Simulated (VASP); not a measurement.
ZrH2, 3 atoms in the cell. The typed cell holds 3 atoms: a = 3.404 Å, b = 3.341 Å, c = 3.374 Å, α = 60.13°, β = 60.53°, γ = 59.06°. 

```yaml
Program: VASP 6.6.1
Task: single point
Functional: PBEsol
Potentials_or_basis: VASP PAW PBE potentials, release 64 (Zr_sv, H)
Cutoff: 520 eV
k_mesh: 7 × 7 × 7
Occupations: methfessel-paxton, width 0.1 eV
Spin: no spin polarisation
Dipole_correction: no
Further_INCAR_settings: ALGO = Normal; EDIFF = 1e-07; NBANDS = 14
```

Potentials or basis: VASP PAW PBE potentials, release 64 (Zr_sv, H).

Command:

```console
$ cat potpaw_PBE.64/Zr_sv/POTCAR potpaw_PBE.64/H/POTCAR > POTCAR
$ mpirun -np 1 vasp_std > vasp.out
```

Hardware: 1 thread of Intel(R) Xeon(R) Platinum 8488C (Sapphire Rapids), on a shared host.

Question: Estimate the wall time of this run.

Answer: It took 48 s on 1 thread of Intel(R) Xeon(R) Platinum 8488C (Sapphire Rapids), with other jobs on the host, peak memory 0.2 GiB. Counts: scf iterations 14, k points 172.
